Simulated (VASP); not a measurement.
The system is Al3BSb2.

```xyz
6
Lattice="4.7322 0.0000 0.0000 0.0000 4.7322 0.0000 0.0000 0.0000 5.0949" Properties=species:S:1:pos:R:3 pbc="T T T"
Al    2.3661    0.0000    0.0000
Al    0.0000    2.3661    0.0000
Al    0.0000    0.0000    0.0000
B     2.3661    2.3661    0.0000
Sb    2.3661    2.3661    2.5475
Sb    0.0000    0.0000    2.5475
```

The cell was generated, and may not be a known phase.

- Program: VASP 6.6.1
- Task: relaxation of cell and atoms
- Functional: PBE
- Potentials or basis: VASP PAW PBE potentials, release 64 (Al, B, Sb)
- Cutoff: 500 eV
- k mesh: 4 × 4 × 3
- Occupations: gaussian, width 0.2 eV
- Spin: no spin polarisation

At the start: pressure 9.6 GPa; volume 19.02 Å³/atom.

Q: How do energy, volume and symmetry change on relaxing?

A: Over 5 steps the energy falls by 86.3 meV/atom and the volume is 21.76 Å³/atom (+14.5 %); space group P4/mmm (No. 123, to 0.1 Å) before and after.

Step by step:
| step | energy change (eV) | largest force (eV/Å) | pressure (GPa) | volume (Å³) |
| --- | --- | --- | --- | --- |
| 1 | 0.0000 | 0.0000 | 9.62 | 114.09 |
| 2 | -0.4776 | 0.0000 | -1.75 | 133.96 |
| 3 | -0.4908 | 0.0000 | -0.44 | 130.73 |
| 4 | -0.4908 | 0.0000 | -0.59 | 131.08 |
| 5 | -0.5179 | 0.0000 | -0.20 | 130.59 |

Final structure:
```
Al B Sb
1.0
     4.86240    0.00000    0.00000
     0.00000    4.86240    0.00000
     0.00000    0.00000    5.52334
Al B Sb
3 1 2
Direct
  0.50000 0.00000 0.00000
  0.00000 0.50000 0.00000
  0.00000 0.00000 0.00000
  0.50000 0.50000 0.00000
  0.50000 0.50000 0.50000
  0.00000 0.00000 0.50000
```

Caveat: the k points lie up to 0.38 Å⁻¹ apart in the final cell, too coarse for converged energies and pressures of a metal.

Time and hardware: the PBE cell relaxation behind this (6 atoms in its input) took 1.8 min (wall time) on one MPI rank of Intel Xeon 8481C. The command was `mpirun -np 1 vasp_std > vasp.out`. The host was shared, so the time is rough.
